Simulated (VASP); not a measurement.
# Li16Nb16O47 (a cell with a defect) in VASP: notebook, part 2 of 2

VASP 6.6.1. Earlier steps stand in the parts before.

## (3) Single point, PBE

INCAR

```
ALGO = Normal
EDIFF = 1E-6
ENCUT = 650
GGA = PE
GGA_COMPAT = F
ISIF = 2
ISMEAR = -1
LASPH = T
LCHARG = T
LELF = T
LREAL = Auto
LVHAR = T
LWAVE = F
NBANDS = 314
NELECT = 536.0
NELM = 120
PREC = Accurate
SIGMA = 0.01
```

KPOINTS

```
k-points
0
Gamma
  1 1 1
```

POSCAR

```
Li16Nb16O47
1.0
    5.1899002700      2.9963903200      9.3444465000
   -5.1899002700      2.9963903200      9.3444465000
    0.0000000000     -5.9927806400      9.3444465000
Li Nb O
16 16 47
Direct
    0.3616937598      0.3581219050      0.3629289708
    0.1008565250      0.0947638335      0.1287973762
    0.3611680779      0.3562591000      0.8776755094
    0.1071043075      0.1066771887      0.6094234430
    0.3522840513      0.8596503850      0.3596285447
    0.1141203575      0.6034938257      0.1084528965
    0.3631824812      0.8465530898      0.8604309805
    0.0776907252      0.6288645733      0.6025986291
    0.8853704693      0.3450379805      0.3468482619
    0.6008683415      0.1209046075      0.1060990353
    0.8562990066      0.3610558517      0.8595152179
    0.6036452228      0.1165065037      0.6076174482
    0.8613943664      0.8591553791      0.3662805706
    0.6081701651      0.6075974345      0.1057302298
    0.8557281424      0.8628286452      0.8548756774
    0.6209712800      0.6218121978      0.6250162579
    0.5460778200      0.5119335012      0.4716139906
    0.2492422147      0.2463830506      0.2530746686
    0.4973076724      0.4978746306      1.0025826629
    0.2438691887      0.2312597851      0.7628701850
    0.4991569282      0.9985034485      0.4995178443
    0.2485727485      0.7462889697      0.2523264230
    0.4949639882      1.0025970439      0.9981005807
    0.2509289476      0.7485555091      0.7462078212
    0.9999498161      0.4984042154      0.4978978550
    0.7507069036      0.2472788403      0.2489619977
    1.0011639601      0.5037218445      0.9926516269
    0.7455827575      0.2513195702      0.7481889822
    0.9962120991      0.9977509539      0.5034331022
    0.7567857259      0.7680155732      0.2329648617
    1.0002737685      0.9970228960      0.9974935253
    0.7429556000      0.7519886377      0.7521492728
    0.1381201618      0.3191927876      0.4456196957
    0.3202122079      0.4437764161      0.1413880704
    0.4438526399      0.1414551150      0.3221513114
    0.1930839148      0.0700314585      0.3909460328
    0.3945721510      0.1888746647      0.0744829334
    0.0776536817      0.3881597942      0.1871008756
    0.1541062431      0.3359069839      0.9174201570
    0.4385505860      0.1478791914      0.8185124078
    0.1974037785      0.0535717712      0.8944033702
    0.3881030428      0.1998023363      0.5736216605
    0.0758357719      0.3884226374      0.6955643214
    0.1366659755      0.8210452933      0.4458794448
    0.3193574257      0.9443333837      0.1403465220
    0.4441648194      0.6358329805      0.3283149609
    0.1937737228      0.5678650831      0.3974435429
    0.3898056832      0.6920156714      0.0744581538
    0.0702198568      0.8864313622      0.1974554445
    0.1343605706      0.8182826478      0.9476015365
    0.3201391406      0.9428425070      0.6393136200
    0.4421284757      0.6423236004      0.8226637725
    0.1968239082      0.5709003190      0.8894039105
    0.3878821267      0.6838658382      0.5719239757
    0.0708984492      0.8894266816      0.6942267906
    0.6330318765      0.3225335874      0.4476406330
    0.8280698539      0.4420800096      0.1355112569
    0.9419914675      0.1418233086      0.3234460067
    0.6934836491      0.0707266993      0.3901832662
    0.8947499920      0.1914093272      0.0713051381
    0.5733197629      0.3894030384      0.1928565653
    0.6379626982      0.3226978865      0.9419341516
    0.8206510455      0.4435705454      0.6418101836
    0.9434336190      0.1370530270      0.8229968204
    0.6925280108      0.0727575889      0.8890116519
    0.8885056381      0.1958958498      0.5713591681
    0.5634187766      0.3879688067      0.6928289017
    0.6369672605      0.8196668422      0.4452577070
    0.8123971447      0.9498991451      0.1423257883
    0.9462394501      0.6407720859      0.3201565884
    0.7201827748      0.5609228375      0.3771067219
    0.8912511415      0.6986401888      0.0656976013
    0.5713986336      0.8828251830      0.1963735433
    0.6365118889      0.8237946665      0.9442335796
    0.8168680970      0.9467234268      0.6410518955
    0.9428416575      0.6447929182      0.8176550235
    0.6925988972      0.5719131233      0.8905505576
    0.8854777037      0.6946463383      0.5738488026
    0.5660587880      0.8907901539      0.6954904266
```

Potentials or basis: VASP PAW PBE potentials, release 64 (Li_sv, Nb_sv, O).

Command:

```bash
$ cat potpaw_PBE.64/Li_sv/POTCAR potpaw_PBE.64/Nb_sv/POTCAR potpaw_PBE.64/O/POTCAR > POTCAR
$ mpirun -np 1 vasp_gam > vasp.out
```

It took 34 min on 1 thread of Intel Xeon 8259CL, shared host; peak memory 1.6 GiB.

It converged, with:

| Quantity | Value |
| --- | --- |
| Free energy | -642.6157 eV |
| Largest force | 0.046 eV/Å |

Forces in eV/Å, atoms in the order of the input:
```
Li   0.003 -0.001  0.004
Li   0.001  0.004 -0.003
Li  -0.007  0.006 -0.008
Li  -0.002  0.001 -0.005
Li   0.004  0.000 -0.004
Li  -0.002 -0.002 -0.006
Li   0.002  0.001  0.000
Li   0.005 -0.001  0.007
Li  -0.012 -0.012 -0.004
Li   0.003  0.002 -0.004
Li  -0.006  0.001 -0.001
Li   0.001  0.004 -0.003
Li  -0.002  0.004 -0.006
Li   0.001  0.001  0.003
Li   0.003 -0.003 -0.003
Li   0.002 -0.005 -0.007
Nb  -0.005 -0.003  0.024
Nb   0.001  0.008  0.035
Nb   0.008  0.002  0.034
Nb   0.001 -0.001  0.043
Nb  -0.006  0.004  0.024
Nb   0.006 -0.008  0.044
Nb   0.001 -0.003  0.040
Nb  -0.002  0.005  0.023
Nb   0.012 -0.002  0.028
Nb  -0.008 -0.006  0.033
Nb   0.007 -0.003  0.031
Nb  -0.010  0.001  0.022
Nb   0.001  0.004  0.040
Nb   0.003 -0.005  0.024
Nb  -0.011 -0.023  0.038
Nb  -0.007 -0.003  0.030
O   -0.008  0.004 -0.008
O    0.008  0.000 -0.011
O   -0.007 -0.010 -0.009
O   -0.009 -0.009 -0.014
O    0.007 -0.010 -0.011
O    0.002  0.013 -0.004
O   -0.007  0.009 -0.007
O   -0.004 -0.006 -0.010
O   -0.007 -0.016 -0.028
O    0.011 -0.002 -0.011
O   -0.006  0.006 -0.021
O   -0.004  0.010 -0.012
O    0.008 -0.006 -0.014
O   -0.004 -0.002 -0.008
O   -0.013  0.002 -0.012
O    0.007 -0.003 -0.014
O   -0.001  0.007 -0.010
O    0.002  0.010 -0.013
O    0.011 -0.002 -0.005
O   -0.006 -0.009 -0.007
O   -0.012  0.000 -0.015
O    0.005 -0.010  0.003
O    0.003  0.006 -0.013
O    0.008  0.010 -0.010
O    0.010  0.002 -0.007
O   -0.004 -0.011 -0.007
O   -0.010  0.002 -0.011
O    0.012  0.000 -0.014
O    0.004  0.010 -0.012
O   -0.006  0.007 -0.006
O    0.015 -0.002 -0.005
O   -0.005 -0.005 -0.013
O   -0.005 -0.004 -0.010
O    0.008 -0.005 -0.010
O    0.009  0.006 -0.001
O   -0.008  0.012 -0.004
O    0.021  0.016 -0.002
O   -0.004 -0.006 -0.011
O   -0.014  0.017  0.000
O    0.012  0.000 -0.017
O    0.000  0.009 -0.012
O    0.006  0.008 -0.013
O    0.006 -0.003 -0.012
O   -0.016 -0.006 -0.015
O   -0.012 -0.001 -0.010
O    0.002 -0.005 -0.012
O    0.008  0.001 -0.006
```

Levels at points of the mesh, in eV from the Fermi level:
```csv
k point,band 266,band 267,band 268,band 269,band 270,band 271
"(0.00, 0.00, 0.00)",-0.33,-0.30,-0.25,3.10,3.26,3.36
```

Caveat: the k points lie up to 0.73 Å⁻¹ apart; the cell carries a net charge on a neutralising background, which shifts energy and pressure; the cell is charged against a uniform background, so pressure and absolute levels hang on convention.
